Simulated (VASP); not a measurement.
A run of VASP 6.6.1:

File INCAR:

```
ALGO = Normal ; EDIFF = 1E-6
ENCUT = 500 ; GGA = PE
GGA_COMPAT = False ; ISIF = 2
ISMEAR = 1 ; IVDW = 12
LASPH = True ; LCHARG = True
LELF = True ; LREAL = False
LVHAR = True ; LWAVE = False
NBANDS = 32 ; NELM = 120
PREC = Accurate ; SIGMA = 0.1
```

File KPOINTS:

```
k-points
0
Gamma
  4 4 4
```

POSCAR

```
Sn3Se
1.0
    4.7418790000      0.0000000000      0.0000000000
    0.0000000000      4.7418790000      0.0000000000
    0.0000000000      0.0000000000      4.7418790000
Sn Se
3 1
Direct
   -0.0003521727      0.4997833693      0.4898287779
    0.4923384177     -0.0027999758      0.4937249143
    0.5019400528      0.4951607402     -0.0085804942
   -0.0078516028     -0.0018263947     -0.0081600991
```

Potentials or basis: VASP PAW PBE potentials, release 64 (Sn_d, Se).

Launch:

```console
$ cat potpaw_PBE.64/Sn_d/POTCAR potpaw_PBE.64/Se/POTCAR > POTCAR
$ mpirun -np 1 vasp_std > vasp.out
```

Hardware: 1 thread of Intel(R) Xeon(R) Platinum 8488C (Sapphire Rapids), on a shared host.

Task: Estimate the wall time of this run.

Result: It took 72 s on 1 thread of Intel(R) Xeon(R) Platinum 8488C (Sapphire Rapids) (shared host), peak memory 0.26 GiB. Counts: scf iterations 13, k points 36.
